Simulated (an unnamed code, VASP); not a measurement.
# One calculation of GaN, two programs

POSCAR

```
GaN
1.0
    3.1741876638      0.0000000000      0.0000000000
   -1.5870938319      2.7489271532      0.0000000000
    0.0000000000      0.0000000000     21.3400000000
Ga N
1 1
Direct
    0.3333333333      0.6666666667      0.6474145236
    0.0000000000      0.0000000000      0.6479174825
```

INCAR.step1

```
ALGO     = Normal         # electronic algorithm
DIPOL    = 0.5 0.5 0.648
EDIFF    = 1E-5           # SCF threshold, eV
ENCUT    = 520            # plane-wave cutoff, eV
GGA      = PE             # functional
GGA_COMPAT= F            
IDIPOL   = 3            
ISIF     = 2              # what is computed and relaxed
ISMEAR   = 0              # smearing method
LASPH    = T              # aspherical terms in the spheres
LCHARG   = F              # write CHGCAR
LDIPOL   = T            
LREAL    = F              # projectors in reciprocal space
LWAVE    = T              # write WAVECAR
NBANDS   = 16             # bands
NELM     = 120            # most SCF steps
NELMDL   = -8           
PREC     = Accurate       # precision mode
SIGMA    = 0.04           # smearing width, eV
```

INCAR.step2

```
ALGO     = Normal         # electronic algorithm
DIPOL    = 0.5 0.5 0.648
EDIFF    = 1E-6           # SCF threshold, eV
ENCUT    = 520            # plane-wave cutoff, eV
GGA      = PE             # functional
GGA_COMPAT= F            
HFSCREEN = 0.2079         # screening, 1/A
IDIPOL   = 3            
ISIF     = 2              # what is computed and relaxed
ISMEAR   = 0              # smearing method
ISTART   = 1            
LASPH    = T              # aspherical terms in the spheres
LCHARG   = F              # write CHGCAR
LDIPOL   = T            
LHFCALC  = T              # exact exchange
LREAL    = F              # projectors in reciprocal space
LWAVE    = F              # write WAVECAR
NBANDS   = 16             # bands
NELM     = 120            # most SCF steps
PREC     = Accurate       # precision mode
PRECFOCK = Normal       
SIGMA    = 0.04           # smearing width, eV
```

The input KPOINTS:

```
k-points
0
Gamma
  6 6 1
```

Input for the unnamed code:

```yaml
crystal:
  lattice:
    - [3.1741876638, 0.0, 0.0]
    - [-1.5870938319, 2.7489271532, 0.0]
    - [0.0, 0.0, 21.34]
  atoms:
    - { symbol: Ga, position: [0.3333333333, 0.6666666667, 0.6474145236] }
    - { symbol: "N", position: [0.0, 0.0, 0.6479174825] }
basis:
  ecutwfc: 420
kpoints:
  mp_grid: { grid: [6, 6, 1] }
hamiltonian:
  xc: hse06
  pseudopotentials: { kind: paw, paw: { folder: soft_1 } }
scf:
  occupations: { method: gaussian, width: 0.04 }
  n_extra_bands: 6
  max_iter: 160
output:
  eigenvalues: true
  write_density: true
  write_potential: true
  elf: true
  volumetric_format: npy
efield:
  axis: 3
  dipole_correction: true
```

Alike in both runs: task single point; functional HSE06; k mesh 6 × 6 × 1; occupations gaussian, width 0.04 eV; no spin polarisation.

|  | VASP | unnamed code |
| --- | --- | --- |
| version | VASP 6.6.1 | unnamed code |
| potentials or method | VASP PAW PBE potentials, release 64 (Ga_d, N), cutoff 520 eV | scalar-relativistic, plane waves, PAW |
| valence electrons in the cell | 18 | 18 |

```csv
,VASP,unnamed code,unnamed code less VASP
gap on the k mesh at the Fermi level (eV),3.60,3.60,-0.006
least direct gap on the mesh (eV),3.79,3.78,-0.019
```

With one functional, cell and mesh, what is left measures potentials, basis and numerics. The unnamed code's warnings: xc potential rough in thin density.

Cost of the runs:

|  | unnamed code | VASP |
| --- | --- | --- |
| wall time | 14 s | not given |
| run on | 2 threads | 1 core |
| processor | Intel Xeon 6975P-C (Granite Rapids) | AMD EPYC 7R43 (Zen 3) |
| launch command | `dft run input.yaml --threads 2 --pin off --max-ram 5120MiB --backend cpu --events-out ev --progress --plain --runs-dir out` | `mpirun -np 1 vasp_std > vasp.out` |

Each run was timed once on a shared host, so it is rough. A time includes anything else that the run computed. The unnamed code was a development build.
